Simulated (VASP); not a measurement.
# InGaAs in VASP: a series of runs

InGaAs is run at these levels: PBE+D3(BJ); tasks: single point.

All numbers are computed with VASP 6.6.1; they aren't measurements. Logs are shortened: lines on timing, memory, paths and dates and some standing lists are left out, and cuts for length are marked.

### Step 1. The cell of the first run

The cell holds a slab with vacuum, 3 atoms: a = 4.335 Å, b = 4.335 Å, c = 17.670 Å, α = 90.00°, β = 90.00°, γ = 120.00°.

### Step 2. Single point, PBE+D3(BJ), collinear spin

File INCAR:

```
SYSTEM = InGaAs
ALGO = Normal ; DIPOL = 0.5 0.5 0.293
EDIFF = 1E-6 ; ENCUT = 400
GGA = PE ; GGA_COMPAT = .False.
IDIPOL = 3 ; ISIF = 2
ISMEAR = 0 ; ISPIN = 2
IVDW = 12 ; LASPH = .True.
LCHARG = .False. ; LDIPOL = .True.
LORBIT = 11 ; LREAL = .False.
LWAVE = .False. ; MAGMOM = 0 0 1
NBANDS = 26 ; NELM = 200
NELMDL = -8 ; PREC = Accurate
SIGMA = 0.05
```

File KPOINTS:

```
k-points
0
Gamma
  6 6 1
  0 0 0
```

File POSCAR:

```
InGaAs
1.0
    4.3353547912      0.0000000000      0.0000000000
   -2.1676773956      3.7545273836      0.0000000000
    0.0000000000      0.0000000000     17.6695326066
In As Ga
1 1 1
Direct
    0.3333333333      0.6666666667      0.2642702957
    0.6666666667      0.3333333333      0.2263783706
    1.0000000000      0.0000000000      0.3882124536
```

Potentials or basis: VASP PAW PBE potentials, release 64 (In_d, As, Ga_d).

The run is started by

```bash
$ cat potpaw_PBE.64/In_d/POTCAR potpaw_PBE.64/As/POTCAR potpaw_PBE.64/Ga_d/POTCAR > POTCAR
$ mpirun -np 1 vasp_std > vasp.out
```

OUTCAR:

```text
SYSTEM = InGaAs
   EDIFF = 1E-6
   ENCUT = 400
   GGA = PE
   ISIF = 2
   ISMEAR = 0
   ISPIN = 2
   IVDW = 12
   LASPH = .True.
   LORBIT = 11
   LREAL = .False.
   NELM = 200
   NELMDL = -8
   PREC = Accurate
 IVDW          = 12

 ion  position               nearest neighbor table
   1  0.333  0.667  0.264-   2 2.59   2 2.59   2 2.59   3 3.33   3 3.33   3 3.33
   2  0.667  0.333  0.226-   1 2.59   1 2.59   1 2.59
   3  0.000  0.000  0.388-   1 3.33   1 3.33   1 3.33

  LATTYP: Found a hexagonal cell.
 ALAT       =     4.3353547912
 C/A-ratio  =     4.0756831811

  Lattice vectors:

 A1 = (   4.3353547912,   0.0000000000,   0.0000000000)
 A2 = (  -2.1676773956,   3.7545273836,   0.0000000000)
 A3 = (   0.0000000000,   0.0000000000,  17.6695326066)

Analysis of symmetry for initial positions (statically):
=====================================================================
 Subroutine PRICEL returns:
 Original cell was already a primitive cell.

 Routine SETGRP: Setting up the symmetry group for a
 hexagonal supercell.

 Subroutine GETGRP returns: Found  6 space group operations
 (whereof  6 operations were pure point group operations)
 out of a pool of 24 trial point group operations.

The static configuration has the point symmetry C_3v.

Analysis of symmetry for dynamics (positions and initial velocities):
=====================================================================
 Subroutine PRICEL returns:
 Original cell was already a primitive cell.

 Routine SETGRP: Setting up the symmetry group for a
 hexagonal supercell.

 Subroutine GETGRP returns: Found  6 space group operations
 (whereof  6 operations were pure point group operations)
 out of a pool of 24 trial point group operations.

The dynamic configuration has the point symmetry C_3v.

Analysis of structural, dynamic, and magnetic symmetry:
=====================================================================
 Subroutine PRICEL returns:
 Original cell was already a primitive cell.

 Routine SETGRP: Setting up the symmetry group for a
 hexagonal supercell.

 Subroutine GETGRP returns: Found  6 space group operations
 (whereof  6 operations were pure point group operations)
 out of a pool of 24 trial point group operations.

The overall configuration has the point symmetry C_3v.

 Subroutine INISYM returns: Found  6 space group operations
 (whereof  6 operations are pure point group operations),
 and found     1 'primitive' translations

[... 107 lines left out ...]
   LEPSILON=     F    determine dielectric tensor
   LRPA    =     F    only Hartree local field effects (RPA)
 spin polarized calculation
 Gauss-broadening in eV      SIGMA  =   0.05
  energy-cutoff  :      400.00
  volume of cell :      287.61
 maximum number of plane-waves:      5247
   NGX = 15   NGY = 15   NGZ = 57

 number of electron      31.0000008 magnetization       0.0007576

 number of electron      31.0000008 magnetization      -0.0001145

 dipolmoment           0.000000      0.000000     -0.127388 electrons x Angstroem

 Free energy of the ion-electron system (eV)
  ---------------------------------------------------
  ext. energy  EPLUGINS =         0.00000000
  ---------------------------------------------------
  free energy    TOTEN  =        -8.92369622 eV

  energy without entropy =       -8.91928558  energy(sigma->0) =       -8.92149090

 E-fermi :  -1.6181     XC(G=0):  -3.4133

 val. band max:       -1.6475047694   @ k =   0.5000   0.0000   0.0000
 cond. band min:      -1.5764847501   @ k =   0.3333   0.0000   0.0000
 fundamental gap:      0.0710200193
 Fermi energy:        -1.6180573451

 spin component 1

 k-point     1 :       0.0000    0.0000    0.0000
  band No.  band energies     occupation
      1     -17.0243      1.00000
      2     -17.0124      1.00000
      3     -17.0124      1.00000
      4     -16.9749      1.00000
      5     -16.9748      1.00000
      6     -16.3145      1.00000
[... 192 lines left out ...]
     25       4.9765      0.00000
     26       5.7161      0.00000
 Fermi energy:        -1.6180573451

 spin component 2

 k-point     1 :       0.0000    0.0000    0.0000
  band No.  band energies     occupation
      1     -17.0243      1.00000
      2     -17.0124      1.00000
      3     -17.0124      1.00000
      4     -16.9749      1.00000
      5     -16.9749      1.00000
      6     -16.3145      1.00000
[... 192 lines left out ...]
     25       4.9889      0.00000
     26       5.7254      0.00000

------------------------ aborting loop because EDIFF is reached ----------------------------------------

 vacuum level on the upper side and lower side of the slab       (xc-potential included)        -0.660         0.684

 Edisp (eV)   -0.62287

 E8    (eV) :    -0.3079

  FORCE on cell =-STRESS in cart. coord.  units (eV):
  Direction    XX          YY          ZZ          XY          YZ          ZX
  --------------------------------------------------------------------------------------
  -------------------------------------------------------------------------------------
  Total      -0.35290    -0.35290    -0.16885     0.00000     0.00000     0.00000
  in kB      -1.96591    -1.96591    -0.94058     0.00000     0.00000     0.00000
  external pressure =       -1.62 kB  Pullay stress =        0.00 kB

 VOLUME and BASIS-vectors are now :
 -----------------------------------------------------------------------------
  energy-cutoff  :      400.00
  volume of cell :      287.61
      direct lattice vectors                 reciprocal lattice vectors
     4.335354791  0.000000000  0.000000000     0.230661629  0.133172554  0.000000000
    -2.167677396  3.754527384  0.000000000     0.000000000  0.266345108  0.000000000
     0.000000000  0.000000000 17.669532607     0.000000000  0.000000000  0.056594593

 POSITION                                       TOTAL-FORCE (eV/Angst)
 -----------------------------------------------------------------------------------
     -0.00000      2.50302      4.66953        -0.000000     -0.000000      0.683100
      2.16768      1.25151      4.00000        -0.000000      0.000000     -0.492742
      0.00000      0.00000      6.85953         0.000000     -0.000000     -0.190359
 -----------------------------------------------------------------------------------
    total drift:                               -0.000001      0.000000      0.001899

  FREE ENERGIE OF THE ION-ELECTRON SYSTEM (eV)
  ---------------------------------------------------
  free  energy   TOTEN  =        -9.5465693893 eV

  energy  without entropy=       -9.5421587560  energy(sigma->0) =       -9.54436407

 vacuum level on the upper side and lower side of the slab         1.502         3.068

 total charge

# of ion       s       p       d       tot
------------------------------------------
    1        0.870   0.712   9.870  11.452
    2        1.258   1.474   0.020   2.752
    3        1.182   0.263   9.921  11.366
--------------------------------------------------
tot          3.310   2.450  19.812  25.571

 magnetization (x)

# of ion       s       p       d       tot
------------------------------------------
    1        0.000  -0.000  -0.000   0.000
    2       -0.000  -0.000  -0.000  -0.000
    3       -0.000  -0.000  -0.000  -0.000
--------------------------------------------------
tot          0.000  -0.000  -0.000  -0.000
```

OSZICAR:

```text
N       E                     dE             d eps       ncg     rms          rms(c)
DAV:   1     0.187782554184E+03    0.18778E+03   -0.11593E+04   776   0.850E+02
[... 23 lines left out ...]
DAV:  25    -0.892361309620E+01   -0.17440E-03   -0.16787E-05   706   0.161E-02    0.648E-03
DAV:  26    -0.892366216086E+01   -0.49065E-04   -0.11189E-05   706   0.136E-02    0.321E-03
DAV:  27    -0.892368120957E+01   -0.19049E-04   -0.53754E-06   708   0.975E-03    0.170E-03
DAV:  28    -0.892368850043E+01   -0.72909E-05   -0.20348E-06   698   0.528E-03    0.117E-03
DAV:  29    -0.892369436151E+01   -0.58611E-05   -0.10920E-06   664   0.432E-03    0.935E-04
DAV:  30    -0.892369614932E+01   -0.17878E-05   -0.16148E-07   620   0.180E-03    0.528E-04
DAV:  31    -0.892369621796E+01   -0.68645E-07   -0.20506E-07   628   0.157E-03
   1 F= -.95465694E+01 E0= -.95443641E+01  d E =-.441063E-02  mag=    -0.0002
```

stdout:

```text
POSCAR found type information on POSCAR InAsGa
 POSCAR found :  3 types and       3 ions
 scaLAPACK will be used
 LDA part: xc-table for (Slater+PW92), standard interpolation
 POSCAR, INCAR and KPOINTS ok, starting setup
 FFT: planning ... GRIDC
 FFT: planning ... GRID_SOFT
 FFT: planning ... GRID
 WAVECAR not read
 entering main loop
```

It took 5.5 min on 1 thread of Intel Xeon 8259CL, shared host; peak memory 0.41 GiB.

Results:

```
Free energy                                           : -9.5466 eV
Largest force                                         : 0.683 eV/Å
Net moment                                            : 0.00 μB per cell
Valence electrons inside the program's atomic spheres : In 11.45; As 2.75; Ga 11.37
Dispersion energy per atom                            : -0.208 eV
```

Forces in eV/Å, atoms in the order of the input:
```
In   0.000  0.000  0.683
As   0.000  0.000 -0.493
Ga   0.000  0.000 -0.190
```

Levels at points of the mesh, in eV from the Fermi level:
Spin up:
| k point | band 12 | band 13 | band 14 | band 15 | band 16 | band 17 | band 18 | band 19 | band 20 | band 21 |
| --- | --- | --- | --- | --- | --- | --- | --- | --- | --- | --- |
| (0.00, 0.00, 0.00) | -6.38 | -2.47 | -0.90 | -0.90 | -0.04 | 1.46 | 2.61 | 2.61 | 3.40 | 4.33 |
| (0.50, 0.00, 0.00) | -6.35 | -4.71 | -2.26 | -2.12 | -0.03 | 0.85 | 1.73 | 2.32 | 3.81 | 5.26 |
Spin down:
```tsv
k point	band 12	band 13	band 14	band 15	band 16	band 17	band 18	band 19	band 20	band 21
(0.00, 0.00, 0.00)	-6.38	-2.47	-0.90	-0.90	-0.04	1.46	2.61	2.61	3.43	4.33
(0.50, 0.00, 0.00)	-6.35	-4.71	-2.26	-2.12	-0.03	0.85	1.73	2.32	3.81	5.27
```

Caveat: spin-orbit coupling is left out, which moves the levels of the heavy elements.

(Part 1 of 2 ends here.)
